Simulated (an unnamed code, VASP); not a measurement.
This is a calculation of ZnCu2SnSe4 for VASP 6.6.1.

File INCAR:

```
PREC = Accurate
ENCUT = 600
EDIFF = 1E-6
ISMEAR = -1
SIGMA = 0.05
LREAL = False
LASPH = True
NELM = 60
ALGO = Normal
ISIF = 3
LWAVE = False
LCHARG = False
GGA = PS
IBRION = 2
NSW = 60
EDIFFG = -0.01
```

KPOINTS

```
Automatic mesh
0
Gamma
  7 7 7
```

Contents of POSCAR:

```
ZnCu2SnSe4
1.0
   -2.8441000000      2.8441000000      5.6689000000
    2.8441000000     -2.8441000000      5.6689000000
    2.8441000000      2.8441000000     -5.6689000000
Sn Se Zn Cu
1 4 1 2
Direct
    0.5000000000      0.5000000000      0.0000000000
    0.8873000000      0.3699000000      0.0000000000
    0.1127000000      0.1127000000      0.4826000000
    0.3699000000      0.8873000000      0.0000000000
    0.6301000000      0.6301000000      0.5174000000
    0.0000000000      0.0000000000      0.0000000000
    0.2500000000      0.7500000000      0.5000000000
    0.7500000000      0.2500000000      0.5000000000
```

Potentials or basis: VASP PAW PBE potentials, release 64 (Sn_d, Se, Zn, Cu).

Run with:

```bash
$ cat potpaw_PBE.64/Sn_d/POTCAR potpaw_PBE.64/Se/POTCAR potpaw_PBE.64/Zn/POTCAR potpaw_PBE.64/Cu/POTCAR > POTCAR
$ mpirun -np 1 vasp_std > vasp.out
```

Problem. Set up the same calculation for the unnamed code. Potentials there: unnamed-code PAW.

Solution. As run (the cutoff follows the program's own potentials):

The input input.yaml:

```yaml
crystal:
  lattice:
    - [-2.8441, 2.8441, 5.6689]
    - [2.8441, -2.8441, 5.6689]
    - [2.8441, 2.8441, -5.6689]
  atoms:
    - { symbol: Sn, position: [0.5, 0.5, 0.0] }
    - { symbol: Se, position: [0.8873, 0.3699, 0.0] }
    - { symbol: Se, position: [0.1127, 0.1127, 0.4826] }
    - { symbol: Se, position: [0.3699, 0.8873, 0.0] }
    - { symbol: Se, position: [0.6301, 0.6301, 0.5174] }
    - { symbol: Zn, position: [0.0, 0.0, 0.0] }
    - { symbol: Cu, position: [0.25, 0.75, 0.5] }
    - { symbol: Cu, position: [0.75, 0.25, 0.5] }
hamiltonian:
  xc: pbesol
  pseudopotentials: { kind: paw }
kpoints:
  mp_grid: { grid: [7, 7, 7] }
scf:
  occupations: { method: fermi_dirac, width: 0.05 }
output:
  forces: true
  stress: true
  eigenvalues: true
relax:
  f_tol: 0.01
  max_steps: 40
  cell: { stress_tol: 0.05 }
```

Potentials or basis: unnamed-code PAW.

Command:

```bash
$ dft run input.yaml --threads 4 --pin off --max-ram 11264MiB --backend cpu --events-out ev --progress --plain --runs-dir out
```

Both were run:

|  | VASP | unnamed code | unnamed code less VASP |
| --- | --- | --- | --- |
| gap on the k mesh at the Fermi level, each at its own relaxed structure (eV) | none | none | - |
| relaxed volume (Å³/atom) | 22.71 | 22.64 | -0.068 |
| relaxed length of the cell vector where the two differ most in proportion (Å) | 6.934 | 6.930 | -0.0036 |

VASP's potentials were made for PBE, not for PBEsol. A gap of «none» marks a metal or a gap that the smearing closes. VASP's potentials hold 72 valence electrons a cell and the unnamed code's 128, so a difference there can come from the potentials and not from the codes.

Noted on the unnamed code's run: the plane-wave basis is chosen anew once the cell has moved, so the energies of steps on either side of that aren't comparable.

Time and hardware:

|  | VASP | unnamed code |
| --- | --- | --- |
| wall time | not given | 77 s |
| run on | 1 core | 4 threads |
| processor | Intel Xeon 8259CL | AMD EPYC 7R13 (Zen 3) |
| launch command | `mpirun -np 1 vasp_std > vasp.out` | `dft run input.yaml --threads 4 --pin off --max-ram 11264MiB --backend cpu --events-out ev --progress --plain --runs-dir out` |

Each time is that of a single run on a host shared with other jobs, which can slow it. The unnamed code's time covers its whole relaxation, of 5 steps. The unnamed code was a development build.
